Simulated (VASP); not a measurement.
**Si8BO16 (a cell with a defect): single point with PBE**

Si8BO16 (a cell with a defect):

```
Si O B
1.0
    -3.07301    3.53756    6.04591
     3.37902   -3.26032    6.04591
     3.23838    6.79788    0.00000
Si O B
8 16 1
Direct
  0.36217 0.47040 0.10028
  0.33710 0.09743 0.02557
  0.69362 0.16375 0.05816
  0.93188 0.23109 0.31474
  0.87783 0.05067 0.62250
  0.75948 0.61779 0.53415
  0.12785 0.66327 0.53565
  0.37830 0.69975 0.81042
  0.32429 0.64921 0.01373
  0.53896 0.04812 0.07434
  0.58483 0.38570 0.08858
  0.80598 0.12812 0.21111
  0.15560 0.12554 0.20507
  0.85096 0.45354 0.33011
  0.30711 0.30073 0.97630
  0.24215 0.52411 0.32396
  0.90168 0.22205 0.53439
  0.93543 0.61554 0.62496
  0.06820 0.87455 0.50898
  0.24508 0.64791 0.68595
  0.59689 0.57497 0.69244
  0.35058 0.92513 0.85102
  0.68174 0.01986 0.57913
  0.85027 0.08876 0.84721
  0.63353 0.87136 0.50982
```

```
Program                : VASP 6.6.1
Task                   : single point
Functional             : PBE
Potentials or basis    : VASP PAW PBE potentials, release 64 (Si, O, B)
Cutoff                 : 520 eV
k mesh                 : 1 × 1 × 1
Occupations            : fermi-dirac, width 0.02 eV
Spin                   : collinear spin
Starting moments       : [0.0, 0.0, 0.0, 0.0, 0.0, 0.0, 0.0, 0.0, 0.0, 0.0, 0.0, 0.0, 0.0, 0.0, 0.0, 0.0, 0.0, 0.0, 0.0, 0.0, 0.0, 0.0, 0.0, 0.0, 1.0] μB
Dipole correction      : no
Further INCAR settings : ALGO = Normal; EDIFF = 1e-06; NBANDS = 88
```

```yaml
Pressure: 2.1 GPa
Largest_force: 0.094 eV/Å
Net_moment: 1.00 μB per cell
Site_moments: Si +0.00, -0.00, +0.02, +0.06 (each value once); O +0.00, -0.00, +0.02, +0.01, +0.04 (each value once); B +0.35 μB
Valence_electrons_inside_the_program's_atomic_spheres: Si 1.62, 1.64, 1.65, 1.66 (each value once); O 5.23, 5.21, 5.24, 5.20, 5.22, 5.26 (each value once); B 1.88
```

Forces on the atoms (eV/Å):
```
Si   0.054 -0.023  0.010
Si  -0.025 -0.007 -0.041
Si  -0.035  0.049  0.003
Si  -0.001  0.025  0.004
Si   0.050 -0.021  0.001
Si   0.044 -0.027  0.018
Si  -0.039  0.058 -0.008
Si   0.010 -0.001 -0.023
O   -0.004 -0.001  0.003
O    0.000  0.007  0.007
O   -0.012  0.002  0.008
O    0.005  0.001  0.015
O    0.002 -0.017  0.004
O   -0.010 -0.030  0.010
O    0.005 -0.012  0.005
O    0.007 -0.006  0.009
O   -0.006 -0.003  0.014
O   -0.001  0.010 -0.001
O   -0.004 -0.001  0.001
O   -0.013 -0.023  0.022
O   -0.011 -0.014 -0.012
O    0.008  0.003 -0.011
O   -0.007  0.026  0.061
O    0.007  0.001 -0.010
B   -0.022  0.005 -0.092
```

Stress tensor (GPa, compression positive):
```
 2.20 -0.45  0.05
-0.45  0.93 -0.66
 0.05 -0.66  3.19
```

Levels at points of the mesh, in eV from the Fermi level:
Spin up:
```tsv
k point	band 62	band 63	band 64	band 65	band 66	band 67	band 68	band 69	band 70	band 71
(0.00, 0.00, 0.00)	-4.51	-4.37	-4.25	-4.19	-0.50	1.17	1.86	3.78	4.07	4.54
```
Spin down:
```csv
k point,band 62,band 63,band 64,band 65,band 66,band 67,band 68,band 69
"(0.00, 0.00, 0.00)",-4.49,-4.36,-4.19,-3.96,1.31,1.61,1.98,3.97
```

Wall time 3.1 min on 1 thread of Intel Xeon 8481C, on a shared host, peak memory 0.62 GiB.

Caveat: the k points lie up to 0.89 Å⁻¹ apart, too coarse for converged energies, forces and pressures.
